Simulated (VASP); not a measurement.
Input of a VASP 6.6.1 run:

INCAR

```
PREC = Accurate
ENCUT = 520
EDIFF = 1E-6
ISMEAR = 0
SIGMA = 0.1
LREAL = False
LASPH = True
NELM = 80
ALGO = Normal
ISIF = 2
LWAVE = False
LCHARG = False
GGA = PE
NBANDS = 30
```

File KPOINTS:

```
Automatic mesh
0
Gamma
  6 6 2
```

File POSCAR:

```
InGaTe3
1.0
    5.3461452542      0.0000000000      0.0000000000
   -2.6730726271      4.6298976024      0.0000000000
    0.0000000000      0.0000000000      9.1704370880
In Ga Te
1 1 3
Direct
    0.0000000000      0.0000000000      0.4542339119
    0.0000000000      0.0000000000      0.1589188251
    0.3333333333      0.6666666667      0.5712506557
    0.6666666667      0.3333333333      0.5712506557
    0.0000000000      0.0000000000      0.8991931815
```

Potentials or basis: VASP PAW PBE potentials, release 64 (In_d, Ga_d, Te).

Command:

```sh
$ cat potpaw_PBE.64/In_d/POTCAR potpaw_PBE.64/Ga_d/POTCAR potpaw_PBE.64/Te/POTCAR > POTCAR
$ mpirun -np 1 vasp_std > vasp.out
```

Task: What does it give for the pressure?

Result: -0.1 GPa.

Task: Estimate the largest force.

Result: 0.013 eV/Å.

Task: Estimate the band gap on the k mesh.

Result: Zero (bands 22 and 23 overlap by 0.68 eV).

Forces in eV/Å, atoms in the order of the input:
```
In   0.000  0.000  0.001
Ga   0.000  0.000 -0.009
Te   0.000  0.000 -0.002
Te   0.000  0.000 -0.002
Te   0.000  0.000  0.013
```

Caveat: spin-orbit coupling is left out, which moves the levels of the heavy elements.

The PBE single point behind this (5 atoms in its input) took 98 s (wall time) on one MPI rank of Intel Xeon Platinum 8259CL (Skylake/Cascade Lake). The host was shared, so the time is rough.
